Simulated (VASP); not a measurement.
# VRu (Pm-3m) in VASP: notebook

The runs below take VRu through single point, with LDA.

All numbers are computed with VASP 6.6.1; they aren't measurements. Logs are shortened: lines on timing, memory, paths and dates and some standing lists are left out, and cuts for length are marked.

## (1) The cell of the first run

The structure is cubic, space group Pm-3m (No. 221). The conventional cell has a = 2.990 Å, b = 2.990 Å, c = 2.990 Å, α = 90.00°, β = 90.00°, γ = 90.00°. V (site symmetry m-3m) has 8 Ru at 2.59 Å and 6 V at 2.99 Å within 3.4 Å. Ru (site symmetry m-3m) has 8 V at 2.59 Å and 6 Ru at 2.99 Å within 3.4 Å.

## (2) Single point, LDA, collinear spin, antiferromagnetic start

Input file INCAR:

```
ALGO = Normal ; EDIFF = 1E-6
ENCUT = 500 ; GGA = CA
GGA_COMPAT = F ; ISIF = 2
ISMEAR = -1 ; ISPIN = 2
LASPH = T ; LCHARG = T
LELF = T ; LMAXMIX = 4
LORBIT = 11 ; LREAL = F
LVHAR = T ; LWAVE = F
MAGMOM = 2 -2 ; NBANDS = 24
NELM = 200 ; PREC = Accurate
SIGMA = 0.05
```

Input file KPOINTS:

```
k-points
0
Gamma
  9 9 9
```

Input file POSCAR:

```
VRu
1.0
    2.9900000000      0.0000000000      0.0000000000
    0.0000000000      2.9900000000      0.0000000000
    0.0000000000      0.0000000000      2.9900000000
V Ru
1 1
Direct
    0.5000000000      0.5000000000      0.5000000000
    0.0000000000      0.0000000000      0.0000000000
```

Potentials or basis: VASP PAW LDA potentials, release 64 (V_sv, Ru_pv).

Run with:

```sh
> cat potpaw_LDA.64/V_sv/POTCAR potpaw_LDA.64/Ru_pv/POTCAR > POTCAR
> mpirun -np 1 vasp_std > vasp.out
```

OUTCAR:

```text
EDIFF = 1E-6
   ENCUT = 500
   GGA = CA
   ISIF = 2
   ISMEAR = -1
   ISPIN = 2
   LASPH = T
   LORBIT = 11
   LREAL = F
   NELM = 200
   PREC = Accurate

 ion  position               nearest neighbor table
   1  0.500  0.500  0.500-   2 2.59   2 2.59   2 2.59   2 2.59   2 2.59   2 2.59   2 2.59   2 2.59

   2  0.000  0.000  0.000-   1 2.59   1 2.59   1 2.59   1 2.59   1 2.59   1 2.59   1 2.59   1 2.59

  LATTYP: Found a simple cubic cell.
 ALAT       =     2.9900000000

  Lattice vectors:

 A1 = (   2.9900000000,   0.0000000000,   0.0000000000)
 A2 = (   0.0000000000,   2.9900000000,   0.0000000000)
 A3 = (   0.0000000000,   0.0000000000,   2.9900000000)

Analysis of symmetry for initial positions (statically):
=====================================================================
 Subroutine PRICEL returns:
 Original cell was already a primitive cell.

 Routine SETGRP: Setting up the symmetry group for a
 simple cubic supercell.

 Subroutine GETGRP returns: Found 48 space group operations
 (whereof 48 operations were pure point group operations)
 out of a pool of 48 trial point group operations.

The static configuration has the point symmetry O_h .

Analysis of symmetry for dynamics (positions and initial velocities):
=====================================================================
 Subroutine PRICEL returns:
 Original cell was already a primitive cell.

 Routine SETGRP: Setting up the symmetry group for a
 simple cubic supercell.

 Subroutine GETGRP returns: Found 48 space group operations
 (whereof 48 operations were pure point group operations)
 out of a pool of 48 trial point group operations.

The dynamic configuration has the point symmetry O_h .

Analysis of structural, dynamic, and magnetic symmetry:
=====================================================================
 Subroutine PRICEL returns:
 Original cell was already a primitive cell.

 Routine SETGRP: Setting up the symmetry group for a
 simple cubic supercell.

 Subroutine GETGRP returns: Found 48 space group operations
 (whereof 48 operations were pure point group operations)
 out of a pool of 48 trial point group operations.

The overall configuration has the point symmetry O_h .

 Subroutine INISYM returns: Found 48 space group operations
 (whereof 48 operations are pure point group operations),
 and found     1 'primitive' translations

----------------------------------------------------------------------------------------

                                     Primitive cell

  volume of cell :      26.7309
[... 107 lines left out ...]
   IMIX   =      4    mixing-type and parameters
     AMIX     =   0.40;   BMIX     =  1.00
     AMIX_MAG =   1.60;   BMIX_MAG =  1.00
  volume/ion in A,a.u.               =      13.37        90.19
  Fermi-wavevector in a.u.,A,eV,Ry     =   1.642574  3.104014 36.709182  2.698049
  Thomas-Fermi vector in A             =   2.732853
   LORBIT       =     11    0 simple, 1 ext, 2 COOP (PROOUT), +10 PAW based schemes
   GGA     = CA    functional components
   LHFCALC =     F    Hartree Fock is set to
   AEXX    =    0.0000 exact exchange contribution
   IVDW    =     0    specifies the selected vdW correction
   LEPSILON=     F    determine dielectric tensor
   LRPA    =     F    only Hartree local field effects (RPA)
 spin polarized calculation
  energy-cutoff  :      500.00
  volume of cell :       26.73
 maximum number of plane-waves:       697
 NGX is ok and might be reduce to    24

 number of electron      27.0000000 magnetization      -0.0000000

 number of electron      26.9999991 magnetization       0.0055699

 Free energy of the ion-electron system (eV)
  ---------------------------------------------------
  ext. energy  EPLUGINS =         0.00000000
  ---------------------------------------------------
  free energy    TOTEN  =       -21.02890117 eV

  energy without entropy =      -20.99915457  energy(sigma->0) =      -21.01402787

 E-fermi :  11.9563     XC(G=0): -13.8901

 val. band max:       11.9222453948   @ k =   0.4444   0.2222   0.0000
 cond. band min:      11.9623887243   @ k =   0.3333   0.1111   0.0000
 fundamental gap:      0.0401433295
 Fermi energy:        11.9563466089

 spin component 1

 k-point     1 :       0.0000    0.0000    0.0000
  band No.  band energies     occupation
      1     -52.1342      1.00000
      2     -31.0640      1.00000
      3     -31.0640      1.00000
      4     -31.0640      1.00000
      5     -26.2869      1.00000
      6     -26.2869      1.00000
[... 637 lines left out ...]
     23      26.1632      0.00000
     24      26.8242      0.00000

 [... further k-points ...]

 spin component 2

 k-point     1 :       0.0000    0.0000    0.0000
  band No.  band energies     occupation
      1     -52.1295      1.00000
      2     -31.0639      1.00000
      3     -31.0639      1.00000
      4     -31.0639      1.00000
      5     -26.2824      1.00000
      6     -26.2824      1.00000
[... 637 lines left out ...]
     23      26.1644      0.00000
     24      26.8251      0.00000

 [... further k-points ...]
[... 5 lines left out ...]
  --------------------------------------------------------------------------------------
  -------------------------------------------------------------------------------------
  Total       -1.7429592     -1.7429592     -1.7429592      0.0000000     -0.0000000     -0.0000000
  in kB     -104.4682305   -104.4682305   -104.4682305      0.0000000     -0.0000000     -0.0000000
  external PRESSURE =    -104.4682305 kB  Pullay stress =       0.0000000 kB

 VOLUME and BASIS-vectors are now :
 -----------------------------------------------------------------------------
  energy-cutoff  :      500.00
  volume of cell :       26.73
      direct lattice vectors                 reciprocal lattice vectors
     2.990000000  0.000000000  0.000000000     0.334448161  0.000000000  0.000000000
     0.000000000  2.990000000  0.000000000     0.000000000  0.334448161  0.000000000
     0.000000000  0.000000000  2.990000000     0.000000000  0.000000000  0.334448161

 POSITION                                       TOTAL-FORCE (eV/Angst)
 -----------------------------------------------------------------------------------
      1.49500      1.49500      1.49500         0.000000      0.000000      0.000000
      0.00000      0.00000      0.00000         0.000000      0.000000      0.000000
 -----------------------------------------------------------------------------------
    total drift:                                0.000000      0.000000     -0.000000

  FREE ENERGIE OF THE ION-ELECTRON SYSTEM (eV)
  ---------------------------------------------------
  free  energy   TOTEN  =       -21.0289011725 eV

  energy  without entropy=      -20.9991545726  energy(sigma->0) =      -21.01402787

 total charge

# of ion       s       p       d       tot
------------------------------------------
    1        2.335   6.262   3.029  11.626
    2        0.417   6.300   6.012  12.729
--------------------------------------------------
tot          2.752  12.562   9.042  24.355

 magnetization (x)

# of ion       s       p       d       tot
------------------------------------------
    1        0.000   0.000   0.005   0.005
    2        0.000   0.000   0.000   0.000
--------------------------------------------------
tot          0.000   0.000   0.005   0.005
```

It took 38 s on 1 thread of Intel Xeon (Emerald Rapids), shared host; peak memory 0.16 GiB.

Results:

* Free energy: -21.0289 eV
* Pressure: -10.4 GPa
* Net moment: 0.01 μB per cell
* Valence electrons inside the program's atomic spheres: V 11.63; Ru 12.73

Levels at points of the mesh, in eV from the Fermi level:
Spin up:
```csv
k point,band 9,band 10,band 11,band 12,band 13,band 14,band 15,band 16,band 17,band 18
"(0.00, 0.00, 0.00)",-5.76,-5.76,-2.13,-2.13,-2.13,0.62,0.62,2.25,2.25,2.25
```
Spin down:
| k point | band 10 | band 11 | band 12 | band 13 | band 14 | band 15 | band 16 | band 17 |
| --- | --- | --- | --- | --- | --- | --- | --- | --- |
| (0.00, 0.00, 0.00) | -5.76 | -2.13 | -2.13 | -2.13 | 0.62 | 0.62 | 2.25 | 2.25 |

Caveat: the cell stands under tension; an empty level that is flat over the whole mesh can mark a ghost state of the potentials, or a narrow d or f band; the moments typed at the start vanished in this run.

## (3) Single point, LDA, collinear spin, antiferromagnetic start

Input file INCAR:

```
  ALGO = Normal
  EDIFF = 1E-6
  ENCUT = 500
  GGA_COMPAT = F
  ISIF = 2
  ISMEAR = -1
  ISPIN = 2
  LASPH = T
  LCHARG = F
  LMAXMIX = 4
  LORBIT = 11
  LREAL = F
  LWAVE = F
  MAGMOM = 2 -2
  NBANDS = 24
  NELM = 200
  PREC = Accurate
  SIGMA = 0.05
```

KPOINTS is that of step 2.

POSCAR is that of step 2.

Potentials or basis: VASP PAW LDA potentials, release 64 (V_sv, Ru_pv).

Run with:

```sh
> cat potpaw_LDA.64/V_sv/POTCAR potpaw_LDA.64/Ru_pv/POTCAR > POTCAR
> mpirun -np 1 vasp_std > vasp.out
```

Wall time 33 s (1 thread of Intel Xeon 8481C, shared host); peak memory 0.16 GiB.

Results (log left out):

| Quantity | Value |
| --- | --- |
| Free energy | -21.0289 eV |
| Pressure | -10.4 GPa |
| Net moment | 0.01 μB per cell |
| Valence electrons inside the program's atomic spheres | V 11.63; Ru 12.73 |

Levels at points of the mesh, in eV from the Fermi level:
Spin up:
```csv
k point,band 11,band 12,band 13,band 14,band 15,band 16
"(0.00, 0.00, 0.00)",-2.13,-2.13,-2.13,0.62,0.62,2.25
```
Spin down:
```csv
k point,band 9,band 10,band 11,band 12,band 13,band 14,band 15,band 16,band 17,band 18
"(0.00, 0.00, 0.00)",-5.76,-5.76,-2.13,-2.13,-2.13,0.62,0.62,2.25,2.25,2.25
```

Caveat: the cell stands under tension; an empty level that is flat over the whole mesh can mark a ghost state of the potentials, or a narrow d or f band; the moments typed at the start vanished in this run.

## (4) Single point, LDA, collinear spin, antiferromagnetic start

Input file INCAR:

```
ALGO = Normal
EDIFF = 1E-6
ENCUT = 500
GGA = CA
GGA_COMPAT = False
ISIF = 2
ISMEAR = -1
ISPIN = 2
LASPH = True
LCHARG = True
LELF = True
LMAXMIX = 4
LORBIT = 11
LREAL = False
LVHAR = True
LWAVE = False
MAGMOM = 0.8 -0.8
NBANDS = 24
NELM = 200
PREC = Accurate
SIGMA = 0.05
```

KPOINTS is that of step 3.

POSCAR is that of step 3.

Run with:

```sh
> cat potpaw_LDA.64/V_sv/POTCAR potpaw_LDA.64/Ru_pv/POTCAR > POTCAR
> mpirun -np 1 vasp_std > vasp.out
```

Wall time 29 s (1 thread of Intel Xeon 8481C, shared host); peak memory 0.15 GiB.

The run converged. Its results:

- Free energy: -21.0289 eV
- Pressure: -10.5 GPa
- Net moment: 0.01 μB per cell
- Valence electrons inside the program's atomic spheres: V 11.63; Ru 12.73

Levels at points of the mesh, in eV from the Fermi level:
Spin up:
| k point | band 11 | band 12 | band 13 | band 14 | band 15 | band 16 |
| --- | --- | --- | --- | --- | --- | --- |
| (0.00, 0.00, 0.00) | -2.13 | -2.13 | -2.13 | 0.62 | 0.62 | 2.25 |
Spin down:
```csv
k point,band 10,band 11,band 12,band 13,band 14,band 15,band 16,band 17
"(0.00, 0.00, 0.00)",-5.76,-2.13,-2.13,-2.13,0.62,0.62,2.25,2.25
```

Caveat: the cell stands under tension; an empty level that is flat over the whole mesh can mark a ghost state of the potentials, or a narrow d or f band; the moments typed at the start vanished in this run.
